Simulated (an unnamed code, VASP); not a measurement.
Hg: VASP beside the unnamed code

INCAR

```
SYSTEM = Hg
PREC = Accurate
ENCUT = 500
EDIFF = 1E-7
ISMEAR = -1
SIGMA = 0.1
LREAL = .FALSE.
LASPH = .TRUE.
NELM = 120
ALGO = Normal
ISIF = 3
LWAVE = .FALSE.
LCHARG = .FALSE.
GGA = PE
IBRION = 2
NSW = 80
EDIFFG = -0.01
GGA_COMPAT = .FALSE.
NELMIN = 4
```

The input KPOINTS:

```
Automatic mesh
0
G
  5 5 5
  0 0 0
```

Contents of POSCAR:

```
Hg
1.0
    5.6937108959      0.0000000000      0.0000000000
    0.0000000000      5.6937108959      0.0000000000
    0.0000000000      0.0000000000      5.6937108959
Hg
8
Direct
    0.0000000000      0.0000000000      0.0000000000
    0.5000000000      0.5000000000      0.5000000000
    0.2500000000      0.0000000000      0.5000000000
    0.7500000000      0.0000000000      0.5000000000
    0.5000000000      0.2500000000      0.0000000000
    0.5000000000      0.7500000000      0.0000000000
    0.0000000000      0.5000000000      0.2500000000
    0.0000000000      0.5000000000      0.7500000000
```

Input for the unnamed code:

```yaml
crystal:
  lattice:
    - [5.6937108959, 0.0, 0.0]
    - [0.0, 5.6937108959, 0.0]
    - [0.0, 0.0, 5.6937108959]
  atoms:
    - { symbol: Hg, position: [0.0, 0.0, 0.0] }
    - { symbol: Hg, position: [0.5, 0.5, 0.5] }
    - { symbol: Hg, position: [0.25, 0.0, 0.5] }
    - { symbol: Hg, position: [0.75, 0.0, 0.5] }
    - { symbol: Hg, position: [0.5, 0.25, 0.0] }
    - { symbol: Hg, position: [0.5, 0.75, 0.0] }
    - { symbol: Hg, position: [0.0, 0.5, 0.25] }
    - { symbol: Hg, position: [0.0, 0.5, 0.75] }
hamiltonian:
  xc: pbe
  pseudopotentials:
    kind: paw
    paw:
      Hg: "pseudopotentials/Hg.paw"
basis:
  ecutwfc: 420
  fft_grid_basis: typed
kpoints:
  mp_grid: { grid: [5, 5, 5], shift: [0, 0, 0] }
magnetization:
  spin_polarized: false
scf:
  occupations: { method: fermi_dirac, width: 0.1 }
relax:
  max_steps: 60
  f_tol: 0.01
  cell: {}
```

Alike in both runs: task relaxation of cell and atoms; functional PBE; k mesh 5 × 5 × 5; occupations fermi-dirac, width 0.1 eV; no spin polarisation.

|  | VASP | unnamed code |
| --- | --- | --- |
| version | VASP 6.6.1 | unnamed code |
| potentials or method | VASP PAW PBE potentials, release 64 (Hg), cutoff 500 eV | plane waves (420 eV) with PAW, scalar-relativistic |
| valence electrons in the cell | 96 | 160 |

```tsv
	VASP	unnamed code	unnamed code less VASP
relaxed volume (Å³/atom)	31.79	31.53	-0.263
relaxed cell length with the largest relative difference (Å)	6.336	6.318	-0.0175
```

VASP's potentials hold 96 valence electrons a cell and the unnamed code's 160, so a difference there can come from the potentials and not from the codes.

Spin-orbit coupling is off throughout. Noted on VASP's run: the volume moved by over 15 %.
